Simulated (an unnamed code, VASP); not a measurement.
**Two plane-wave programs on ZnCu2SnS4**

```
CELL_PARAMETERS angstrom
-2.76131 2.76131 5.52181
2.76131 -2.76131 5.52181
2.76131 2.76131 -5.52181
ATOMIC_POSITIONS crystal
Cu 0.00000 0.00000 0.00000
Cu 0.75000 0.25000 0.50000
Zn 0.25000 0.75000 0.50000
Sn 0.50000 0.50000 0.00000
S 0.10427 0.62887 0.99191
S 0.37113 0.36304 0.47540
S 0.63696 0.11236 0.00809
S 0.88764 0.89573 0.52460
```

Alike in both runs: task single point; functional PBE; k mesh 6 × 6 × 6; no spin polarisation.

|  | VASP | unnamed code |
| --- | --- | --- |
| version | VASP 6.6.1 | unnamed code |
| potentials or method | VASP PAW PBE potentials, release 64 (Cu, Zn, Sn_d, S) | plane waves, PAW |
| plane-wave cutoff (eV) | 520 | 420 |
| occupations | gaussian, width 0.01 eV | fixed |
| valence electrons in the cell | 72 | 88 |

The unnamed code gave:

```
gap on the k mesh at the Fermi level (eV) : 0.04
pressure (GPa)                            : -1.9
rms of the force components (eV/Å)        : 0.020
```

Q: What did VASP give for the same quantities?

A: gap on the k mesh at the Fermi level (eV): 0.02; pressure (GPa): -1.8; rms of the force components (eV/Å): 0.034.

Atom by atom the forces differ by 0.014 eV/Å (rms over components). VASP's potentials hold 72 valence electrons a cell and the unnamed code's 88, so a difference there can come from the potentials and not from the codes.

Time and hardware:

|  | VASP | unnamed code |
| --- | --- | --- |
| wall time | not given | 15 s |
| run on | 1 core | 2 threads |
| processor | Intel Xeon Platinum 8488C (Sapphire Rapids) | Arm Neoverse V2 |
| launch command | `mpirun -np 1 vasp_std > vasp.out` | `dft run input.yaml --threads 2 --pin off --max-ram 3686MiB --backend cpu --events-out ev --progress --plain --runs-dir out` |

Each run was timed once on a shared host, so it is rough. A time includes anything else that the run computed. The unnamed code was a development build.
